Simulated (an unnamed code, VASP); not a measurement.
## Cs: VASP beside the unnamed code

```
Cs
1.0
     5.04110    0.00000    0.00000
     0.00000    5.04110    0.00000
     0.00000    0.00000    5.05321
Cs
1
Cartesian
  2.5206 2.5206 0.0000
```

Alike in both runs: functional PBE; k mesh 12 × 12 × 10; occupations gaussian, width 0.1 eV; no spin polarisation.

The unnamed code relaxed the structure, and its values are those at the end. VASP's run is a single point on that final structure, the one shown.

|  | VASP | unnamed code |
| --- | --- | --- |
| version | VASP 6.6.1 | unnamed code |
| potentials or method | VASP PAW PBE potentials, release 64 (Cs_sv) | scalar-relativistic, plane waves, PAW |
| plane-wave cutoff (eV) | 520 | 420 |
| valence electrons in the cell | 9 | 9 |

```tsv
	VASP	unnamed code	unnamed code less VASP
gap on the k mesh at the Fermi level (eV)	none	none	-
pressure (GPa)	0.0	0.0	+0.01
```

A gap of «none» marks a metal or a gap that the smearing closes. The functional is the same, so the differences come from potentials, cutoffs and numerics.

Neither program's run includes spin-orbit coupling.

Cost of the runs:

- unnamed code: 92 s of wall time on 1 thread of an Intel Xeon Platinum 8259CL (Skylake/Cascade Lake), started by `dft run input.yaml --threads 1 --pin off --max-ram 2560MiB --backend cpu --events-out ev --progress --plain --runs-dir out`.

Each time is that of a single run on a host shared with other jobs, which can slow it. The unnamed code's time covers its whole relaxation, of 6 steps. The unnamed code was a development build. These times show the scale of the cost.
